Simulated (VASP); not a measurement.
A run of VASP 6.6.1 is set up as follows.

POSCAR

```
CdS
1.0
    4.2381691835      0.0000000000      0.0000000000
   -2.1190845917      3.6703621784      0.0000000000
    0.0000000000      0.0000000000      6.4115500000
Cd S
2 2
Direct
    0.3333333333      0.6666666667      0.0000000000
    0.6666666667      0.3333333333      0.5000000000
    0.3333333333      0.6666666667      0.3850000000
    0.6666666667      0.3333333333      0.8850000000
```

The input INCAR.step1:

```
PREC = Accurate
ENCUT = 520
ISMEAR = 0
SIGMA = 0.05
LREAL = False
LASPH = True
NELM = 60
NBANDS = 26
GGA = PE
ALGO = Normal
EDIFF = 1E-4
LWAVE = True
LCHARG = False
```

The input INCAR.step2:

```
PREC = Accurate
ENCUT = 520
EDIFF = 1E-6
ISMEAR = 0
SIGMA = 0.05
LREAL = False
LASPH = True
NELM = 60
ALGO = Normal
ISIF = 2
LWAVE = False
LCHARG = False
METAGGA = R2SCAN
LMIXTAU = True
NBANDS = 26
ISTART = 1
```

File KPOINTS:

```
Automatic mesh
0
Gamma
  12 12 4
```

Potentials or basis: VASP PAW PBE potentials, release 64 (Cd, S).

Command:

```sh
$ cat potpaw_PBE.64/Cd/POTCAR potpaw_PBE.64/S/POTCAR > POTCAR
$ cp INCAR.step1 INCAR
$ mpirun -np 1 vasp_std > vasp.out
$ cp INCAR.step2 INCAR
$ mpirun -np 1 vasp_std > vasp.out
```

Task: Predict the largest force.

Result: 0.382 eV/Å.

Task: What does it give for the pressure?

Result: 1.6 GPa.

Task: Predict the band gap on the k mesh.

Result: 1.64 eV.

Stress tensor (GPa, compression positive):
```
-0.38  0.00  0.00
 0.00 -0.38  0.00
 0.00  0.00  5.68
```

Caveat: the cell differs from its parent crystal (strain +0.025 along x and y, -0.050 along z); the stress differs along the axes, from -0 to 6 GPa; the PAW data sets were made with another functional, which shifts forces and pressure a little. A k mesh can miss the band edges.

The r2SCAN single point behind this (4 atoms in its input) took 3.9 min (wall time) on one MPI rank of Intel Xeon Platinum 8559C (Emerald Rapids). The host was shared, so the time is rough.
